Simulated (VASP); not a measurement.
Runs of VASP 6.6.1 on CoO. The structure is that of space group F-43m (No. 216), or close to it. The cells are those of the table. 

```tsv
task	level	potentials or basis	U	cell	k mesh	cutoff (eV)	smearing	grid for exact exchange (PRECFOCK)	share of exact exchange	gap on the mesh (eV)	pressure (GPa)	moment (μB)
single point	PBE	VASP PAW PBE potentials, release 64 (Co_sv, O)	-	a = 3.336 Å, angles 60.0°, 2 atoms	10 × 10 × 10	600	fermi-dirac 0.05 eV	-	-	none	-15.4	(a)
single point	PBE	VASP PAW PBE potentials, release 64 (Co, O)	-	a = 3.314 Å, angles 60.0°, 2 atoms	10 × 10 × 10	520	fermi-dirac 0.05 eV	-	-	none	-12.2	2.98
single point	PBE	VASP PAW PBE potentials, release 64 (Co, O)	-	a = 3.292 Å, angles 60.0°, 2 atoms	10 × 10 × 10	520	fermi-dirac 0.05 eV	-	-	none	(c)	2.96
single point	PBE	VASP PAW PBE potentials, release 64 (Co, O)	-	a = 3.247 Å, angles 60.0°, 2 atoms	10 × 10 × 10	520	fermi-dirac 0.05 eV	-	-	none	-6.9	(b)
relaxation of cell and atoms	PBEsol-based global hybrid with 25 % exact exchange	VASP PAW PBE potentials, release 64 (Co, O)	-	relaxed from a = 3.314 Å, angles 60.0°, 2 atoms	5 × 5 × 5	600	fermi-dirac 0.05 eV	Normal	0.25	2.47	0.0	3.00
single point	PBE	VASP PAW PBE potentials, release 64 (Co, O)	-	a = 3.379 Å, angles 60.0°, 2 atoms	10 × 10 × 10	520	fermi-dirac 0.05 eV	-	-	-	-16.2	3.00
single point	PBEsol+U	VASP PAW PBE potentials, release 64 (Co, O)	Co d U = 3.0 eV	a = 3.314 Å, angles 60.0°, 2 atoms	7 × 7 × 7	520	gaussian 0.05 eV	-	-	(d)	-11.7	3.00
```

Alike in all rows: spin collinear, ferromagnetic start.

Fill in the values left out.

(a) 2.99; (b) 2.90; (c) -10.7; (d) 0.42.

Caveats: some runs use coarse meshes; a cell with one magnetic atom can't hold antiferromagnetic order, which such compounds often take; the cell stands under tension (at least some runs); semilocal functionals often make such compounds metallic where correlation or magnetic order opens a gap, which also shifts bond lengths (at least some runs); the PAW data sets were made with another functional, which shifts forces and pressure a little (at least some runs).

A gap of «none» marks levels without a gap at the run's occupations.

The runs don't all hold the same shells in valence.

Time and hardware: 7 timed runs behind this (inputs of 2 atoms) took 16 s to 1.9 h of wall time each (median 30 s), on one MPI rank of various AMD EPYC and Intel Xeon processors. For example: PBE single point (5 runs), 16 s to 1.8 min each; PBEsol+U single point, 61 s. Launch command: `mpirun -np 1 vasp_std > vasp.out`. Each time covers all that its run computed. The hosts were shared with other jobs.
